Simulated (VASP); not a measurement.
# AlRu5 in VASP: notebook

Runs on AlRu5. Level: PBE. Tasks: single point.

Program: VASP 6.6.1. These are calculated values, not measurements. Logs are shortened: lines on timing, memory, paths and dates and some standing lists are left out, and cuts for length are marked.

## Step 1: The cell of the first run

The typed cell holds 6 atoms: a = 4.331 Å, b = 4.331 Å, c = 5.276 Å, α = 90.00°, β = 90.00°, γ = 120.00°.

The cell was generated, and may not be a known phase.

## Step 2: Single point, PBE

INCAR

```
PREC = Accurate
ENCUT = 500
EDIFF = 1E-6
ISMEAR = 0
SIGMA = 0.2
LREAL = F
LASPH = T
NELM = 120
ALGO = Normal
ISIF = 2
LWAVE = F
LCHARG = F
GGA = PE
NBANDS = 46
GGA_COMPAT = F
```

KPOINTS

```
Automatic mesh
0
Gamma
  5 5 3
```

POSCAR

```
AlRu5
1.0
    4.3310099767     -0.0000000030      0.0000000000
   -2.1655049857      3.7507646654      0.0000000000
    0.0000000000      0.0000000000      5.2762158475
Al Ru
1 5
Direct
    0.0000000000      0.0000000000      0.6484165142
    0.3333333333      0.6666666667      0.4157288325
    0.6666666667      0.3333333333      0.4157288325
    0.0000000000      0.0000000000      0.1483621584
    0.3333333333      0.6666666667      0.8810606462
    0.6666666667      0.3333333333      0.8810606462
```

Potentials or basis: VASP PAW PBE potentials, release 64 (Al, Ru_pv).

Launch:

```bash
> cat potpaw_PBE.64/Al/POTCAR potpaw_PBE.64/Ru_pv/POTCAR > POTCAR
> mpirun -np 1 vasp_std > vasp.out
```

OUTCAR:

```text
PREC = Accurate
   ENCUT = 500
   EDIFF = 1E-6
   ISMEAR = 0
   LREAL = F
   LASPH = T
   NELM = 120
   ISIF = 2
   GGA = PE

 ion  position               nearest neighbor table
   1  0.000  0.000  0.648-   4 2.64   4 2.64   6 2.79   5 2.79   6 2.79   5 2.79   6 2.79   5 2.79
                             2 2.79   3 2.79   2 2.79   3 2.79   3 2.79   2 2.79
   2  0.333  0.667  0.416-   5 2.46   3 2.50   3 2.50   3 2.50   1 2.79   1 2.79   1 2.79   5 2.82
                             4 2.87   4 2.87   4 2.87
   3  0.667  0.333  0.416-   6 2.46   2 2.50   2 2.50   2 2.50   1 2.79   1 2.79   1 2.79   6 2.82
                             4 2.87   4 2.87   4 2.87
   4  0.000  0.000  0.148-   1 2.64   1 2.64   5 2.87   6 2.87   6 2.87   5 2.87   6 2.87   5 2.87
                             2 2.87   3 2.87   2 2.87   3 2.87   3 2.87   2 2.87
   5  0.333  0.667  0.881-   2 2.46   6 2.50   6 2.50   6 2.50   1 2.79   1 2.79   1 2.79   2 2.82
                             4 2.87   4 2.87   4 2.87
   6  0.667  0.333  0.881-   3 2.46   5 2.50   5 2.50   5 2.50   1 2.79   1 2.79   1 2.79   3 2.82
                             4 2.87   4 2.87   4 2.87

  LATTYP: Found a hexagonal cell.
 ALAT       =     4.3310099767
 C/A-ratio  =     1.2182414439

  Lattice vectors:

 A1 = (   4.3310099767,  -0.0000000030,   0.0000000000)
 A2 = (  -2.1655049857,   3.7507646654,   0.0000000000)
 A3 = (   0.0000000000,   0.0000000000,   5.2762158475)

Analysis of symmetry for initial positions (statically):
=====================================================================
 Subroutine PRICEL returns:
 Original cell was already a primitive cell.

 Routine SETGRP: Setting up the symmetry group for a
 hexagonal supercell.

 Subroutine GETGRP returns: Found 12 space group operations
 (whereof 12 operations were pure point group operations)
 out of a pool of 24 trial point group operations.

The static configuration has the point symmetry C_6v.

Analysis of symmetry for dynamics (positions and initial velocities):
=====================================================================
 Subroutine PRICEL returns:
 Original cell was already a primitive cell.

 Routine SETGRP: Setting up the symmetry group for a
 hexagonal supercell.

 Subroutine GETGRP returns: Found 12 space group operations
 (whereof 12 operations were pure point group operations)
 out of a pool of 24 trial point group operations.

The dynamic configuration has the point symmetry C_6v.

 Subroutine INISYM returns: Found 12 space group operations
 (whereof 12 operations are pure point group operations),
 and found     1 'primitive' translations

----------------------------------------------------------------------------------------

                                     Primitive cell

  volume of cell :      85.7100

  direct lattice vectors                    reciprocal lattice vectors
     4.331009977 -0.000000003  0.000000000     0.230893026  0.133306151  0.000000000
    -2.165504986  3.750764665  0.000000000     0.000000000  0.266612302  0.000000000
     0.000000000  0.000000000  5.276215847     0.000000000  0.000000000  0.189529775

  length of vectors
     4.331009977  4.331009977  5.276215847     0.266612302  0.266612302  0.189529775

  position of ions in fractional coordinates (direct lattice)
     0.000000000  0.000000000  0.648416514
     0.333333333  0.666666667  0.415728833
     0.666666667  0.333333333  0.415728833
     0.000000000  0.000000000  0.148362158
     0.333333333  0.666666667  0.881060646
     0.666666667  0.333333333  0.881060646

  ion indices of the primitive-cell ions
   primitive index   ion index
                 1           1
                 2           2
                 3           3
                 4           4
                 5           5
                 6           6

----------------------------------------------------------------------------------------

 KPOINTS: Automatic mesh

Automatic generation of k-mesh.
 Grid dimensions read from file:
 generate k-points for:    5    5    3

 Generating k-lattice:

  Cartesian coordinates                     Fractional coordinates (reciprocal lattice)
     0.046178605  0.026661230  0.000000000     0.200000000  0.000000000  0.000000000
     0.000000000  0.053322460  0.000000000     0.000000000  0.200000000  0.000000000
     0.000000000  0.000000000  0.063176592     0.000000000  0.000000000  0.333333333

  Length of vectors
     0.053322460  0.053322460  0.063176592

  Shift w.r.t. Gamma in fractional coordinates (k-lattice)
     0.000000000  0.000000000  0.000000000

 Subroutine IBZKPT returns following result:
 ===========================================

 Found     10 irreducible k-points:

 Following reciprocal coordinates:
            Coordinates               Weight
  0.000000  0.000000  0.000000      1.000000
  0.200000 -0.000000  0.000000      6.000000
  0.400000 -0.000000  0.000000      6.000000
  0.200000  0.200000  0.000000      6.000000
  0.400000  0.200000  0.000000      6.000000
  0.000000  0.000000  0.333333      2.000000
  0.200000 -0.000000  0.333333     12.000000
  0.400000 -0.000000  0.333333     12.000000
  0.200000  0.200000  0.333333     12.000000
  0.400000  0.200000  0.333333     12.000000
   k-points           NKPTS =     10   k-points in BZ     NKDIM =     10   number of bands    NBANDS=     46
   number of dos      NEDOS =    301   number of ions     NIONS =      6
   total plane-waves  NPLWV =  40960
   dimension x,y,z NGX =    32 NGY =   32 NGZ =   40
   dimension x,y,z NGXF=    64 NGYF=   64 NGZF=   80
   ions per type =               1   5
   NGX,Y,Z   is equivalent  to a cutoff of  12.28, 12.28, 12.60 a.u.
   NGXF,Y,Z  is equivalent  to a cutoff of  24.57, 24.57, 25.21 a.u.
 SYSTEM =  unknown system
   PREC   = accura    normal or accurate (medium, high low for compatibility)
   ISTART =      0    job   : 0-new  1-cont  2-samecut
   ICHARG =      2    charge: 1-file 2-atom 10-const
   ISPIN  =      1    spin polarized calculation?
   LNONCOLLINEAR =      F non collinear calculations
   LSORBIT =      F    spin-orbit coupling
   LASPH  =      T    aspherical Exc in radial PAW
   ENCUT  =  500.0 eV  36.75 Ry    6.06 a.u.   7.90  7.90  9.62*2*pi/ulx,y,z
   NELM   =    120;   NELMIN=  2; NELMDL= -5     # of ELM steps
   EDIFF  = 0.1E-05   stopping-criterion for ELM
   LREAL  =      F    real-space projection
   EDIFFG = 0.1E-04   stopping-criterion for IOM
   NSW    =      0    number of steps for IOM
   IBRION =     -1    ionic relax: 0-MD 1-quasi-New 2-CG
   NFREE  =      0    steps in history (QN), initial steepest desc. (CG)
   ISIF   =      2    stress and relaxation
   ISYM   =      2    0-nonsym 1-usesym 2-fastsym
   POTIM  = 0.5000    time-step for ionic-motion
   TEBEG  =    0.0;   TEEND  =   0.0 temperature during run
   PSTRESS=    0.0 pullay stress
   NELECT =      73.0000    total number of electrons
   NUPDOWN=      -1.0000    fix difference up-down
   EMIN   =  10.00;   EMAX   =-10.00  energy-range for DOS
   EFERMI =   0.00;   METHOD = LEGACY
   ISMEAR =     0;   SIGMA  =   0.20  broadening in eV -4-tet -1-fermi 0-gaus
   EFERMI_NEDOS =   21; number of points for ismear=-14 and -15
   IALGO  =     38    algorithm
   IMIX   =      4    mixing-type and parameters
     AMIX     =   0.40;   BMIX     =  1.00
     AMIX_MAG =   1.60;   BMIX_MAG =  1.00
  volume/ion in A,a.u.               =      14.29        96.40
  Fermi-wavevector in a.u.,A,eV,Ry     =   1.551810  2.932496 32.764392  2.408115
  Thomas-Fermi vector in A             =   2.656276
   LORBIT       =      0    0 simple, 1 ext, 2 COOP (PROOUT), +10 PAW based schemes
   GGA     = PE    functional components
   LHFCALC =     F    Hartree Fock is set to
   AEXX    =    0.0000 exact exchange contribution
   IVDW    =     0    specifies the selected vdW correction
   LEPSILON=     F    determine dielectric tensor
   LRPA    =     F    only Hartree local field effects (RPA)
 non-spin polarized calculation
 Gauss-broadening in eV      SIGMA  =   0.20
  energy-cutoff  :      500.00
  volume of cell :       85.71
 maximum number of plane-waves:      2189
 NGX is ok and might be reduce to    32

 number of electron      73.0000014 magnetization

 Free energy of the ion-electron system (eV)
  ---------------------------------------------------
  ext. energy  EPLUGINS =         0.00000000
  ---------------------------------------------------
  free energy    TOTEN  =       -49.40899698 eV

  energy without entropy =      -49.30941823  energy(sigma->0) =      -49.35920760

 E-fermi :  11.5179     XC(G=0): -13.2527

 val. band max:       11.4947813869   @ k =   0.2000  -0.0000   0.3333
 cond. band min:      11.5312741199   @ k =   0.4000   0.2000   0.3333
 fundamental gap:      0.0364927330
 Fermi energy:        11.5178897548

 k-point     1 :       0.0000    0.0000    0.0000
  band No.  band energies     occupation
      1     -31.8979      2.00000
      2     -31.8397      2.00000
      3     -31.8397      2.00000
      4     -31.7396      2.00000
      5     -31.7396      2.00000
      6     -31.6912      2.00000
[... 38 lines left out ...]
     45      18.1120      0.00000
     46      18.1153      0.00000

 k-point     2 :       0.2000   -0.0000    0.0000
  band No.  band energies     occupation
      1     -31.8871      2.00000
      2     -31.8718      2.00000
      3     -31.8007      2.00000
      4     -31.7603      2.00000
      5     -31.7089      2.00000
      6     -31.6954      2.00000
[... 38 lines left out ...]
     45      15.6932      0.00000
     46      17.7428      0.00000

 k-point     3 :       0.4000   -0.0000    0.0000
  band No.  band energies     occupation
      1     -31.9174      2.00000
      2     -31.8566      2.00000
      3     -31.7913      2.00000
      4     -31.7502      2.00000
      5     -31.6979      2.00000
      6     -31.6189      2.00000
[... 332 lines left out ...]
     45      15.2926      0.00000
     46      16.2216      0.00000

 k-point    10 :       0.4000    0.2000    0.3333
  band No.  band energies     occupation
      1     -31.9205      2.00000
      2     -31.8423      2.00000
      3     -31.7121      2.00000
      4     -31.6677      2.00000
      5     -31.5928      2.00000
      6     -31.5287      2.00000
[... 38 lines left out ...]
     45      13.8673      0.00000
     46      15.2050      0.00000

------------------------ aborting loop because EDIFF is reached ----------------------------------------

  FORCE on cell =-STRESS in cart. coord.  units (eV):
  Direction    XX          YY          ZZ          XY          YZ          ZX
  --------------------------------------------------------------------------------------
  -------------------------------------------------------------------------------------
  Total        0.0903281      0.0903281     -0.0587281      0.0000000     -0.0000000      0.0000000
  in kB        1.6885026      1.6885026     -1.0978044      0.0000000     -0.0000000      0.0000000
  external PRESSURE =       0.7597336 kB  Pullay stress =       0.0000000 kB

 VOLUME and BASIS-vectors are now :
 -----------------------------------------------------------------------------
  energy-cutoff  :      500.00
  volume of cell :       85.71
      direct lattice vectors                 reciprocal lattice vectors
     4.331009977 -0.000000003  0.000000000     0.230893026  0.133306151  0.000000000
    -2.165504986  3.750764665  0.000000000     0.000000000  0.266612302  0.000000000
     0.000000000  0.000000000  5.276215847     0.000000000  0.000000000  0.189529775

 POSITION                                       TOTAL-FORCE (eV/Angst)
 -----------------------------------------------------------------------------------
      0.00000      0.00000      3.42119         0.000000      0.000000     -0.002114
      0.00000      2.50051      2.19348        -0.000000     -0.000000     -0.017645
      2.16550      1.25025      2.19348         0.000000      0.000000     -0.017645
      0.00000      0.00000      0.78279         0.000000      0.000000      0.002469
      0.00000      2.50051      4.64867         0.000000      0.000000      0.017468
      2.16550      1.25025      4.64867        -0.000000      0.000000      0.017468
 -----------------------------------------------------------------------------------
    total drift:                                0.000000      0.000000      0.000590

  FREE ENERGIE OF THE ION-ELECTRON SYSTEM (eV)
  ---------------------------------------------------
  free  energy   TOTEN  =       -49.4089969799 eV

  energy  without entropy=      -49.3094182274  energy(sigma->0) =      -49.35920760
```

It took 39 s on 1 thread of Intel Xeon 8481C, shared host; peak memory 0.2 GiB.

Results:

| Item | Value |
| --- | --- |
| Free energy | -49.4090 eV |
| Pressure | 0.1 GPa |
| Largest force | 0.018 eV/Å |
| Band gap on the k mesh | zero (an odd number of electrons rules out a gap without spin polarisation) |

Forces in eV/Å, atoms in the order of the input:
```
Al   0.000  0.000 -0.002
Ru   0.000  0.000 -0.018
Ru   0.000  0.000 -0.018
Ru   0.000  0.000  0.002
Ru   0.000  0.000  0.017
Ru   0.000  0.000  0.017
```

Caveat: the k points lie up to 0.40 Å⁻¹ apart, too coarse for converged energies and pressures of a metal.

## Step 3: Single point, PBE

This run uses another cell than the first one, of 15.81 Å³/atom.

INCAR

```
SYSTEM = AlRu5
ALGO = Normal ; EDIFF = 1E-6
ENCUT = 500 ; GGA = PE
GGA_COMPAT = .False. ; ISIF = 2
ISMEAR = 0 ; LASPH = .True.
LCHARG = .False. ; LREAL = .False.
LWAVE = .False. ; NBANDS = 46
NELM = 120 ; PREC = Accurate
SIGMA = 0.2
```

KPOINTS

```
k-points
0
Gamma
  4 4 4
  0 0 0
```

POSCAR

```
AlRu5
1.0
    4.8724084917      0.0000000000      0.0000000000
   -2.4362042459      4.2196295315      0.0000000000
    0.0000000000      0.0000000000      4.6140359483
Al Ru
1 5
Direct
    0.0000000000      0.0000000000      0.0000000000
    0.3333333333      0.6666666667      0.0000000000
    0.5000000000      0.0000000000      0.5000000000
    0.5000000000      0.5000000000      0.5000000000
    0.6666666667      0.3333333333      0.0000000000
    0.0000000000      0.5000000000      0.5000000000
```

Potentials or basis: VASP PAW PBE potentials, release 64 (Al, Ru_pv).

Launch:

```bash
> cat potpaw_PBE.64/Al/POTCAR potpaw_PBE.64/Ru_pv/POTCAR > POTCAR
> mpirun -np 1 vasp_std > vasp.out
```

Run time: 32 s. Hardware: 1 thread of Intel Xeon 8481C, shared host; peak memory 0.21 GiB.

It converged, with:

* Free energy: -47.0569 eV
* Pressure: 0.0 GPa
* Band gap on the k mesh: zero (an odd number of electrons rules out a gap without spin polarisation)

Stress tensor (GPa, compression positive):
```
 0.03  0.00  0.00
 0.00  0.03  0.00
 0.00  0.00 -0.08
```

Levels at points of the mesh, in eV from the Fermi level:
```
           k point  band 33  band 34  band 35  band 36  band 37  band 38  band 39  band 40
(0.00, 0.00, 0.00)    -0.31    -0.31     0.09     0.09     0.32     0.41     0.41     1.59
(0.50, 0.00, 0.00)    -1.40    -1.12    -0.91    -0.68    -0.63    -0.44     0.03     0.24
(0.00, 0.00, 0.50)    -1.41     0.27     0.42     0.42     0.75     0.75     1.35     2.28
(0.50, 0.00, 0.50)    -1.58    -1.16    -0.44    -0.28     0.06     0.28     0.57     0.82
```

Caveat: the k points lie up to 0.37 Å⁻¹ apart, too coarse for converged energies and pressures of a metal.

(Continued in part 2 of 2.)

The gap in the log of VASP goes by the Fermi energy; the results here count the filled bands.